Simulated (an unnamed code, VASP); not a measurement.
# ScBr in VASP and in the unnamed code

```
Br Sc
1.0
     0.00000    2.74226    2.74226
     2.74226    0.00000    2.74226
     2.74226    2.74226    0.00000
Br Sc
1 1
Direct
  0.50000 0.50000 0.50000
  0.00000 0.00000 0.00000
```

Alike in both runs: functional PBEsol; k mesh 5 × 5 × 5; occupations gaussian, width 0.0356 eV; no spin polarisation.

The unnamed code relaxed the structure, and its values are those at the end. VASP's run is a single point on that final structure, the one shown.

|  | VASP | unnamed code |
| --- | --- | --- |
| version | VASP 6.6.1 | unnamed code |
| potentials or method | VASP PAW PBE potentials, release 64 (Br, Sc_sv), cutoff 500 eV | PAW plane waves |
| valence electrons in the cell | 18 | 18 |

```csv
,VASP,unnamed code,unnamed code less VASP
gap on the k mesh at the Fermi level (eV),none,none,-
pressure (GPa),0.2,0.0,-0.19
```

VASP's potentials were made for PBE, not for PBEsol. A gap of «none» marks a metal or a gap that the smearing closes.

The k mesh is coarse, so the values compare programs but aren't converged.

Cost of the runs:

|  | VASP | unnamed code |
| --- | --- | --- |
| wall time | not given | 3.9 s |
| run on | 1 core | 1 thread |
| processor | AMD EPYC 7R43 (Zen 3) | Intel Xeon Platinum 8488C (Sapphire Rapids) |
| launch command | `mpirun -np 1 vasp_std > vasp.out` | `dft run input.yaml --threads 1 --pin off --max-ram 2560MiB --backend cpu --events-out ev --progress --plain --runs-dir out` |

Each time is that of a single run on a shared host, so it is rough. The unnamed code's time covers its whole relaxation, of 5 steps. The unnamed code was a development build. These times show the scale of the cost.
